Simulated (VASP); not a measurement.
Write the native input for VASP 6.6.1 that does the following.

```
Task                   : single point
Functional             : PBEsol
Potentials or basis    : VASP PAW PBE potentials, release 64 (Mo_sv, S)
Cutoff                 : 520 eV
k mesh                 : 12 × 12 × 1
Occupations            : gaussian, width 0.05 eV
Spin                   : no spin polarisation
Dipole correction      : no
Further INCAR settings : ALGO = Normal; EDIFF = 1e-06; NBANDS = 49
```

The structure of MoS2 lies in POSCAR:

```
MoS2
1.0
    3.1407285108      0.0000000000      0.0000000000
   -1.5703642554      2.7199506767      0.0000000000
    0.0000000000      0.0000000000     28.0139064959
Mo S
3 6
Direct
    0.6666666667      0.3333333333      0.0000000000
    0.3333333333      0.6666666667      0.7755311770
    0.3333333333      0.6666666667      0.2244688230
    0.3333333333      0.6666666667      0.0628002119
    0.6666666667      0.3333333333      0.8383361972
    0.6666666667      0.3333333333      0.2872235572
    0.3333333333      0.6666666667      0.9514784107
    0.6666666667      0.3333333333      0.7270550654
    0.6666666667      0.3333333333      0.1759424254
```

This cell differs from its parent crystal: all S atoms moved -0.200 Å, as atom 4 towards its neighbour atom 7 (S) at 3.119 Å.

One way to write it, as run:

INCAR

```
PREC     = Accurate       # precision mode
ENCUT    = 520            # plane-wave cutoff, eV
EDIFF    = 1E-6           # SCF threshold, eV
ISMEAR   = 0              # smearing method
SIGMA    = 0.05           # smearing width, eV
LREAL    = F              # projectors in reciprocal space
LASPH    = T              # aspherical terms in the spheres
NELM     = 80             # most SCF steps
ALGO     = Normal         # electronic algorithm
ISIF     = 2              # what is computed and relaxed
LWAVE    = F              # write WAVECAR
LCHARG   = T              # write CHGCAR
GGA      = PS             # functional
LELF     = T              # ELF
LVHAR    = T            
NBANDS   = 49             # bands
```

KPOINTS

```
regular mesh
0
Gamma
  12 12 1
```

Potentials or basis: VASP PAW PBE potentials, release 64 (Mo_sv, S).

The run is started by

```sh
$ cat potpaw_PBE.64/Mo_sv/POTCAR potpaw_PBE.64/S/POTCAR > POTCAR
$ mpirun -np 1 vasp_std > vasp.out
```

It gave:

```yaml
Largest_force: 6.071 eV/Å
Band_gap_on_the_k_mesh: 0.30 eV (least direct gap 0.99 eV)
```

Caveat: the cell differs from its parent crystal (all S atoms moved -0.200 Å, as atom 4 towards its neighbour atom 7 (S) at 3.119 Å); there is no dipole correction, which matters where the two faces differ; the PAW data sets were made with another functional, which shifts forces and pressure a little.

Run time: 6 min on 1 thread of Intel(R) Xeon(R) Platinum 8124M CPU @ 3.00GHz (Skylake/Cascade Lake), on a shared host, peak memory 0.43 GiB.
